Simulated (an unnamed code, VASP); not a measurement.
# Two plane-wave programs on KBr

The input INCAR:

```
SYSTEM = KBr
  PREC = Accurate
  ENCUT = 520
  EDIFF = 1E-7
  ISMEAR = 0
  SIGMA = 0.01
  LREAL = .FALSE.
  LASPH = .TRUE.
  NELM = 100
  ALGO = Normal
  ISIF = 2
  LWAVE = .FALSE.
  LCHARG = .TRUE.
  GGA = PE
  LELF = .TRUE.
  LVHAR = .TRUE.
  NBANDS = 15
```

The input KPOINTS:

```
regular mesh
0
G
  6 6 6
  0 0 0
```

File POSCAR:

```
KBr
1.0
    0.0000000000      3.6882992699      3.6882992699
    3.6882992699      0.0000000000      3.6882992699
    3.6882992699      3.6882992699      0.0000000000
K Br
1 1
Direct
    0.0000000000      0.0000000000      0.0000000000
    0.2500000000      0.2500000000      0.2500000000
```

Input for the unnamed code:

```yaml
crystal:
  lattice:
    - [0.0, 3.6882992699, 3.6882992699]
    - [3.6882992699, 0.0, 3.6882992699]
    - [3.6882992699, 3.6882992699, 0.0]
  atoms:
    - { symbol: K, position: [0.0, 0.0, 0.0] }
    - { symbol: Br, position: [0.25, 0.25, 0.25] }
kpoints:
  mp_grid: { grid: [6, 6, 6] }
hamiltonian:
  xc: pbe
scf:
  occupations: { method: fixed }
output:
  optics: { e_range: [0, 19], de: 0.05, sigma: 0.1 }
  write_density: true
  write_potential: true
  elf: true
  volumetric_format: npy
```

Alike in both runs: task single point; functional PBE; k mesh 6 × 6 × 6; no spin polarisation.

|  | VASP | unnamed code |
| --- | --- | --- |
| version | VASP 6.6.1 | unnamed code |
| potentials or method | VASP PAW PBE potentials, release 64 (K_sv, Br) | plane waves, PAW |
| plane-wave cutoff (eV) | 520 | 420 |
| occupations | gaussian, width 0.01 eV | fixed |
| valence electrons in the cell | 16 | 16 |

|  | VASP | unnamed code | unnamed code less VASP |
| --- | --- | --- | --- |
| gap on the k mesh at the Fermi level (eV) | 4.28 | 4.28 | +0.001 |

The unnamed code's warnings: xc potential rough in thin density.

Cost of the runs:

- unnamed code: 2.9 s of wall time on 4 threads of an Intel Xeon at 2.6 GHz (Ice Lake), started by `dft run input.yaml --threads 4 --pin off --max-ram 3686MiB --backend cpu --events-out ev --progress --plain --runs-dir out`.

Each time is that of a single run on a shared host, so it is rough. A time includes anything else that the run computed. The unnamed code was a development build. These times show the scale of the cost.
